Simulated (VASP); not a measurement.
## Sb: electric field gradients with PBEsol

Crystal: Sb.

```xyz
2
Lattice="2.1542 1.2437 3.7580 -2.1542 1.2437 3.7580 0.0000 -2.4875 3.7580" Properties=species:S:1:pos:R:3 pbc="T T T"
Sb    0.0000    0.0000    2.6459
Sb    0.0000    0.0000    8.6281
```

```
Program                : VASP 6.6.1
Task                   : electric field gradients
Functional             : PBEsol
Potentials or basis    : VASP PAW PBE potentials, release 64 (Sb)
Cutoff                 : 400 eV
k mesh                 : 9 × 9 × 9
Occupations            : fermi-dirac, width 0.05 eV
Spin                   : no spin polarisation
Dipole correction      : no
Further INCAR settings : ALGO = Normal; EDIFF = 1e-08; NBANDS = 12
```

| Quantity | Value |
| --- | --- |
| Pressure | -0.1 GPa |
| Largest force | 0.044 eV/Å |
| Largest electric field gradient by atom | Sb -37.5 V/Å² |

Forces in eV/Å, atoms in the order of the input:
```
Sb   0.000  0.000  0.044
Sb   0.000  0.000 -0.044
```

Stress tensor (GPa, compression positive):
```
 0.09  0.00  0.00
 0.00  0.09  0.00
 0.00  0.00 -0.59
```

Levels at points of the mesh, in eV from the Fermi level:
| k point | band 3 | band 4 | band 5 | band 6 | band 7 | band 8 |
| --- | --- | --- | --- | --- | --- | --- |
| (0.00, 0.00, 0.00) | -2.07 | -1.73 | -1.73 | 2.18 | 2.74 | 2.74 |

Electric field gradients, principal values (V/Å²):
| atom | least | middle | greatest (by size) |
| --- | --- | --- | --- |
| 1 Sb | 18.768 | 18.768 | -37.536 |
| 2 Sb | 18.768 | 18.768 | -37.536 |

Run time: 49 s on 1 thread of Intel Xeon 8481C (shared host), peak memory 0.18 GiB.

Caveat: without QUAD_EFG the Cq values of the log hold for a quadrupole moment of 1 mb, not for the nuclei; the PAW data sets were made with another functional, which shifts forces and pressure a little; spin-orbit coupling is left out, which moves the levels of the heavy elements.
